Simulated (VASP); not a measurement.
# ZnGa2 (Pnnm) in VASP: single point with PBE

Aim: the single point of ZnGa2 with PBE.

Program: VASP 6.6.1. These are calculated values, not measurements. Logs are shortened: lines on timing, memory, paths and dates and some standing lists are left out, and cuts for length are marked.

## (1) The cell of the first run

Symmetry: Pnnm, No. 58, orthorhombic system. Conventional cell: a = 5.307 Å, b = 5.469 Å, c = 3.572 Å, α = 90.00°, β = 90.00°, γ = 90.00°. Within 3.0 Å of Zn (site symmetry 2/m) lie 6 Ga at 2.30 to 2.35 Å. Within 3.1 Å of Ga (site symmetry m) lie 3 Zn at 2.30 to 2.35 Å and 1 Ga at 3.06 Å.

## (2) Single point, PBE

INCAR reads:

```
PREC     = Accurate       # precision mode
ENCUT    = 500            # plane-wave cutoff, eV
EDIFF    = 1E-6           # SCF threshold, eV
ISMEAR   = 0              # smearing method
SIGMA    = 0.1            # smearing width, eV
LREAL    = F              # projectors in reciprocal space
LASPH    = T              # aspherical terms in the spheres
NELM     = 120            # most SCF steps
ALGO     = Normal         # electronic algorithm
ISIF     = 2              # what is computed and relaxed
LWAVE    = F              # write WAVECAR
LCHARG   = F              # write CHGCAR
GGA      = PE             # functional
NBANDS   = 47             # bands
GGA_COMPAT= F
```

KPOINTS reads:

```
regular mesh
0
Gamma
  4 4 6
```

POSCAR reads:

```
ZnGa2
1.0
    5.3071171704      0.0000000000      0.0000000000
    0.0000000000      5.4687120842      0.0000000000
    0.0000000000      0.0000000000      3.5720980955
Zn Ga
2 4
Direct
    0.5000000000      0.5000000000      0.5000000000
    0.0000000000      0.0000000000      0.0000000000
    0.2250000000      0.8250000000      0.5000000000
    0.7250000000      0.6750000000      0.0000000000
    0.7750000000      0.1750000000      0.5000000000
    0.2750000000      0.3250000000      0.0000000000
```

Potentials or basis: VASP PAW PBE potentials, release 64 (Zn, Ga_d).

Command:

```
> cat potpaw_PBE.64/Zn/POTCAR potpaw_PBE.64/Ga_d/POTCAR > POTCAR
> mpirun -np 1 vasp_std > vasp.out
```

OUTCAR:

```text
PREC = Accurate
   ENCUT = 500
   EDIFF = 1E-6
   ISMEAR = 0
   LREAL = F
   LASPH = T
   NELM = 120
   ISIF = 2
   GGA = PE

 ion  position               nearest neighbor table
   1  0.500  0.500  0.500-   3 2.30   5 2.30   4 2.35   6 2.35   4 2.35   6 2.35
   2  0.000  0.000  0.000-   4 2.30   6 2.30   5 2.35   3 2.35   3 2.35   5 2.35
   3  0.225  0.825  0.500-   1 2.30   2 2.35   2 2.35
   4  0.725  0.675  0.000-   2 2.30   1 2.35   1 2.35
   5  0.775  0.175  0.500-   1 2.30   2 2.35   2 2.35
   6  0.275  0.325  0.000-   2 2.30   1 2.35   1 2.35

  LATTYP: Found a simple orthorhombic cell.
 ALAT       =     3.5720980955
 B/A-ratio  =     1.4857142857
 C/A-ratio  =     1.5309523809

  Lattice vectors:

 A1 = (   0.0000000000,   0.0000000000,   3.5720980955)
 A2 = (   5.3071171704,   0.0000000000,   0.0000000000)
 A3 = (   0.0000000000,   5.4687120842,   0.0000000000)

Analysis of symmetry for initial positions (statically):
=====================================================================
 Subroutine PRICEL returns:
 Original cell was already a primitive cell.

 Routine SETGRP: Setting up the symmetry group for a
 simple orthorhombic supercell.

 Subroutine GETGRP returns: Found  8 space group operations
 (whereof  4 operations were pure point group operations)
 out of a pool of  8 trial point group operations.

The static configuration has the point symmetry C_2h.
 The point group associated with its full space group is D_2h.

Analysis of symmetry for dynamics (positions and initial velocities):
=====================================================================
 Subroutine PRICEL returns:
 Original cell was already a primitive cell.

 Routine SETGRP: Setting up the symmetry group for a
 simple orthorhombic supercell.

 Subroutine GETGRP returns: Found  8 space group operations
 (whereof  4 operations were pure point group operations)
 out of a pool of  8 trial point group operations.

The dynamic configuration has the point symmetry C_2h.
 The point group associated with its full space group is D_2h.

 Subroutine INISYM returns: Found  8 space group operations
 (whereof  4 operations are pure point group operations),
 and found     1 'primitive' translations

----------------------------------------------------------------------------------------

                                     Primitive cell

  volume of cell :     103.6733

  direct lattice vectors                    reciprocal lattice vectors
     5.307117170  0.000000000  0.000000000     0.188426215  0.000000000  0.000000000
     0.000000000  5.468712084  0.000000000     0.000000000  0.182858411  0.000000000
     0.000000000  0.000000000  3.572098095     0.000000000  0.000000000  0.279947519

  length of vectors
     5.307117170  5.468712084  3.572098095     0.188426215  0.182858411  0.279947519

  position of ions in fractional coordinates (direct lattice)
     0.500000000  0.500000000  0.500000000
     0.000000000  0.000000000  0.000000000
     0.225000000  0.825000000  0.500000000
     0.725000000  0.675000000  0.000000000
     0.775000000  0.175000000  0.500000000
     0.275000000  0.325000000  0.000000000

  ion indices of the primitive-cell ions
   primitive index   ion index
                 1           1
                 2           2
                 3           3
                 4           4
                 5           5
                 6           6

----------------------------------------------------------------------------------------

 KPOINTS: regular mesh

Automatic generation of k-mesh.
 Grid dimensions read from file:
 generate k-points for:    4    4    6

 Generating k-lattice:

  Cartesian coordinates                     Fractional coordinates (reciprocal lattice)
     0.047106554  0.000000000  0.000000000     0.250000000  0.000000000  0.000000000
     0.000000000  0.045714603  0.000000000     0.000000000  0.250000000  0.000000000
     0.000000000  0.000000000  0.046657920     0.000000000  0.000000000  0.166666667

  Length of vectors
     0.047106554  0.045714603  0.046657920

  Shift w.r.t. Gamma in fractional coordinates (k-lattice)
     0.000000000  0.000000000  0.000000000

 Subroutine IBZKPT returns following result:
 ===========================================

 Found     36 irreducible k-points:

 Following reciprocal coordinates:
            Coordinates               Weight
  0.000000  0.000000  0.000000      1.000000
  0.250000  0.000000  0.000000      2.000000
  0.500000  0.000000  0.000000      1.000000
  0.000000  0.250000  0.000000      2.000000
  0.250000  0.250000  0.000000      4.000000
  0.500000  0.250000  0.000000      2.000000
[... 16 lines left out ...]
  0.250000  0.250000  0.333333      8.000000
  0.500000  0.250000  0.333333      4.000000
 [... further k-points ...]
   k-points           NKPTS =     36   k-points in BZ     NKDIM =     36   number of bands    NBANDS=     47
   number of dos      NEDOS =    301   number of ions     NIONS =      6
   total plane-waves  NPLWV =  44800
   dimension x,y,z NGX =    40 NGY =   40 NGZ =   28
   dimension x,y,z NGXF=    80 NGYF=   80 NGZF=   56
   ions per type =               2   4
   NGX,Y,Z   is equivalent  to a cutoff of  12.53, 12.16, 13.03 a.u.
   NGXF,Y,Z  is equivalent  to a cutoff of  25.06, 24.32, 26.06 a.u.
 SYSTEM =  unknown system
   PREC   = accura    normal or accurate (medium, high low for compatibility)
   ISTART =      0    job   : 0-new  1-cont  2-samecut
   ICHARG =      2    charge: 1-file 2-atom 10-const
   ISPIN  =      1    spin polarized calculation?
   LNONCOLLINEAR =      F non collinear calculations
   LSORBIT =      F    spin-orbit coupling
   LASPH  =      T    aspherical Exc in radial PAW
   ENCUT  =  500.0 eV  36.75 Ry    6.06 a.u.   9.68  9.97  6.51*2*pi/ulx,y,z
   NELM   =    120;   NELMIN=  2; NELMDL= -5     # of ELM steps
   EDIFF  = 0.1E-05   stopping-criterion for ELM
   LREAL  =      F    real-space projection
   EDIFFG = 0.1E-04   stopping-criterion for IOM
   NSW    =      0    number of steps for IOM
   IBRION =     -1    ionic relax: 0-MD 1-quasi-New 2-CG
   NFREE  =      0    steps in history (QN), initial steepest desc. (CG)
   ISIF   =      2    stress and relaxation
   ISYM   =      2    0-nonsym 1-usesym 2-fastsym
   POTIM  = 0.5000    time-step for ionic-motion
   TEBEG  =    0.0;   TEEND  =   0.0 temperature during run
   PSTRESS=    0.0 pullay stress
   NELECT =      76.0000    total number of electrons
   NUPDOWN=      -1.0000    fix difference up-down
   EMIN   =  10.00;   EMAX   =-10.00  energy-range for DOS
   EFERMI =   0.00;   METHOD = LEGACY
   ISMEAR =     0;   SIGMA  =   0.10  broadening in eV -4-tet -1-fermi 0-gaus
   EFERMI_NEDOS =   21; number of points for ismear=-14 and -15
   IALGO  =     38    algorithm
   IMIX   =      4    mixing-type and parameters
     AMIX     =   0.40;   BMIX     =  1.00
     AMIX_MAG =   1.60;   BMIX_MAG =  1.00
  volume/ion in A,a.u.               =      17.28       116.60
  Fermi-wavevector in a.u.,A,eV,Ry     =   1.476127  2.789475 29.646418  2.178950
  Thomas-Fermi vector in A             =   2.590692
   LORBIT       =      0    0 simple, 1 ext, 2 COOP (PROOUT), +10 PAW based schemes
   GGA     = PE    functional components
   LHFCALC =     F    Hartree Fock is set to
   AEXX    =    0.0000 exact exchange contribution
   IVDW    =     0    specifies the selected vdW correction
   LEPSILON=     F    determine dielectric tensor
   LRPA    =     F    only Hartree local field effects (RPA)
 non-spin polarized calculation
 Gauss-broadening in eV      SIGMA  =   0.10
  energy-cutoff  :      500.00
  volume of cell :      103.67
 maximum number of plane-waves:      2652
 NGX is ok and might be reduce to    40

 number of electron      76.0000030 magnetization

 Free energy of the ion-electron system (eV)
  ---------------------------------------------------
  ext. energy  EPLUGINS =         0.00000000
  ---------------------------------------------------
  free energy    TOTEN  =       -11.20731287 eV

  energy without entropy =      -11.19360257  energy(sigma->0) =      -11.20045772

 E-fermi :   4.9676     XC(G=0): -11.0898

 val. band max:        4.9589812341   @ k =   0.2500   0.2500   0.1667
 cond. band min:       5.0048163892   @ k =   0.5000   0.2500   0.3333
 fundamental gap:      0.0458351551
 Fermi energy:         4.9675540501

 k-point     1 :       0.0000    0.0000    0.0000
  band No.  band energies     occupation
      1     -10.3740      2.00000
      2     -10.3358      2.00000
      3     -10.3134      2.00000
      4     -10.2751      2.00000
      5     -10.2627      2.00000
      6     -10.2587      2.00000
[... 39 lines left out ...]
     46      11.5469      0.00000
     47      12.0205      0.00000

 k-point     2 :       0.2500    0.0000    0.0000
  band No.  band energies     occupation
      1     -10.3613      2.00000
      2     -10.3177      2.00000
      3     -10.3058      2.00000
      4     -10.2800      2.00000
      5     -10.2716      2.00000
      6     -10.2507      2.00000
[... 39 lines left out ...]
     46      10.8332      0.00000
     47      11.7121      0.00000

 k-point     3 :       0.5000    0.0000    0.0000
  band No.  band energies     occupation
      1     -10.3223      2.00000
      2     -10.3223      2.00000
      3     -10.2919      2.00000
      4     -10.2919      2.00000
      5     -10.2699      2.00000
      6     -10.2699      2.00000
[... 39 lines left out ...]
     46      11.6431      0.00000
     47      11.9085      0.00000

 k-point     4 :       0.0000    0.2500    0.0000
  band No.  band energies     occupation
      1     -10.3485      2.00000
      2     -10.3206      2.00000
      3     -10.3030      2.00000
      4     -10.2680      2.00000
      5     -10.2605      2.00000
      6     -10.2544      2.00000
[... 939 lines left out ...]
     46      10.3578      0.00000
     47      11.9791      0.00000

 k-point    23 :       0.2500    0.2500    0.3333
  band No.  band energies     occupation
      1     -10.3614      2.00000
      2     -10.3160      2.00000
      3     -10.2964      2.00000
      4     -10.2878      2.00000
      5     -10.2770      2.00000
      6     -10.2359      2.00000
[... 39 lines left out ...]
     46      10.9801      0.00000
     47      12.3783      0.00000

 k-point    24 :       0.5000    0.2500    0.3333
  band No.  band energies     occupation
      1     -10.3422      2.00000
      2     -10.3422      2.00000
      3     -10.2927      2.00000
      4     -10.2927      2.00000
      5     -10.2551      2.00000
      6     -10.2551      2.00000
[... 39 lines left out ...]
     46      10.2683      0.00000
     47      12.9869      0.00000

 [... further k-points ...]
[... 5 lines left out ...]
  --------------------------------------------------------------------------------------
  -------------------------------------------------------------------------------------
  Total       11.2612691     10.8493317     11.8351993     -0.0000000      0.0000000      0.0000000
  in kB      174.0326796    167.6665606    182.9022498     -0.0000000      0.0000000      0.0000000
  external PRESSURE =     174.8671634 kB  Pullay stress =       0.0000000 kB

 VOLUME and BASIS-vectors are now :
 -----------------------------------------------------------------------------
  energy-cutoff  :      500.00
  volume of cell :      103.67
      direct lattice vectors                 reciprocal lattice vectors
     5.307117170  0.000000000  0.000000000     0.188426215  0.000000000  0.000000000
     0.000000000  5.468712084  0.000000000     0.000000000  0.182858411  0.000000000
     0.000000000  0.000000000  3.572098095     0.000000000  0.000000000  0.279947519

 POSITION                                       TOTAL-FORCE (eV/Angst)
 -----------------------------------------------------------------------------------
      2.65356      2.73436      1.78605         0.000000      0.000000      0.000000
      0.00000      0.00000      0.00000         0.000000      0.000000      0.000000
      1.19410      4.51169      1.78605         0.510238     -0.043979      0.000000
      3.84766      3.69138      0.00000         0.510238      0.043979     -0.000000
      4.11302      0.95702      1.78605        -0.510238      0.043979      0.000000
      1.45946      1.77733      0.00000        -0.510238     -0.043979     -0.000000
 -----------------------------------------------------------------------------------
    total drift:                                0.000000     -0.000000     -0.000000

  FREE ENERGIE OF THE ION-ELECTRON SYSTEM (eV)
  ---------------------------------------------------
  free  energy   TOTEN  =       -11.2073128732 eV

  energy  without entropy=      -11.1936025709  energy(sigma->0) =      -11.20045772
```

Run time: 2.4 min. Hardware: 1 thread of Intel Xeon 8481C, shared host; peak memory 0.28 GiB.

Results:

```yaml
Free_energy: -11.2073 eV
Pressure: 17.5 GPa
Largest_force: 0.512 eV/Å
Band_gap_on_the_k_mesh: zero (bands 38 and 39 overlap by 2.95 eV)
```

Forces in eV/Å, atoms in the order of the input:
```
Zn   0.000  0.000  0.000
Zn   0.000  0.000  0.000
Ga   0.510 -0.044  0.000
Ga   0.510  0.044  0.000
Ga  -0.510  0.044  0.000
Ga  -0.510 -0.044  0.000
```

Stress tensor (GPa, compression positive):
```
17.40  0.00  0.00
 0.00 16.77  0.00
 0.00  0.00 18.29
```

Levels at points of the mesh, in eV from the Fermi level:
| k point | band 36 | band 37 | band 38 | band 39 | band 40 | band 41 |
| --- | --- | --- | --- | --- | --- | --- |
| (0.00, 0.00, 0.00) | -1.28 | -0.84 | -0.78 | -0.24 | 1.87 | 3.99 |
| (0.50, 0.00, 0.00) | -3.97 | 1.22 | 1.22 | 1.65 | 1.65 | 3.47 |
| (0.00, 0.50, 0.00) | -3.66 | 1.15 | 1.15 | 1.18 | 1.18 | 3.27 |
| (0.50, 0.50, 0.00) | 0.59 | 1.64 | 1.64 | 1.71 | 1.71 | 2.93 |
| (0.00, 0.00, 0.50) | -4.03 | -1.77 | -1.77 | 0.04 | 0.04 | 2.21 |
| (0.50, 0.00, 0.50) | -2.22 | -1.34 | -1.34 | -1.31 | -1.31 | 0.11 |
| (0.00, 0.50, 0.50) | -2.07 | -1.45 | -1.45 | -1.20 | -1.20 | 0.92 |
| (0.50, 0.50, 0.50) | -5.05 | -3.55 | -3.55 | 3.18 | 3.18 | 3.96 |

Caveat: the cell stands under pressure.

The gap in the log of VASP goes by the Fermi energy; the results here count the filled bands.